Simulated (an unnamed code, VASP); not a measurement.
**ZnSe: VASP beside the unnamed code**

```
CELL_PARAMETERS angstrom
0.00000 2.49516 2.49516
2.49516 0.00000 2.49516
2.49516 2.49516 0.00000
ATOMIC_POSITIONS crystal
Zn 0.00000 0.00000 0.00000
Se 0.25000 0.25000 0.25000
```

Change from the starting cell: volume scaled by 0.72, crystal datasets.

Alike in both runs: task single point; functional LDA; k mesh 11 × 11 × 11; occupations fermi-dirac, width 0.08 eV; no spin polarisation.

```csv
,VASP,unnamed code
version,VASP 6.6.1,unnamed code
potentials or method,"VASP PAW LDA potentials, release 64 (Zn, Se), cutoff 500 eV","all-electron PAW with datasets made for the crystal, scalar-relativistic"
```

|  | VASP | unnamed code | unnamed code less VASP |
| --- | --- | --- | --- |
| pressure (GPa) | 50.9 | 49.6 | -1.31 |

LDA's correlation is that of Perdew and Zunger in VASP and of Perdew and Wang (1992) in the unnamed code. Both programs put the cell under a high pressure, so it lies far from rest at this level. The unnamed code ran all-electron here, and VASP with PAW potentials.

Time and hardware:

|  | VASP | unnamed code |
| --- | --- | --- |
| wall time | not given | 17 s |
| run on | 1 core | 1 thread |
| processor | Intel Xeon 8259CL | Arm Neoverse V2 |
| launch command | `mpirun -np 1 vasp_std > vasp.out` | `dft run input.yaml --threads 1 --pin off --max-ram 2048MiB --backend cpu --events-out ev --progress --plain --runs-dir out` |

Each run was timed once on a host shared with other jobs, which can slow it. A run may also have computed things that aren't shown. The unnamed code was a development build. These times show the scale of the cost.
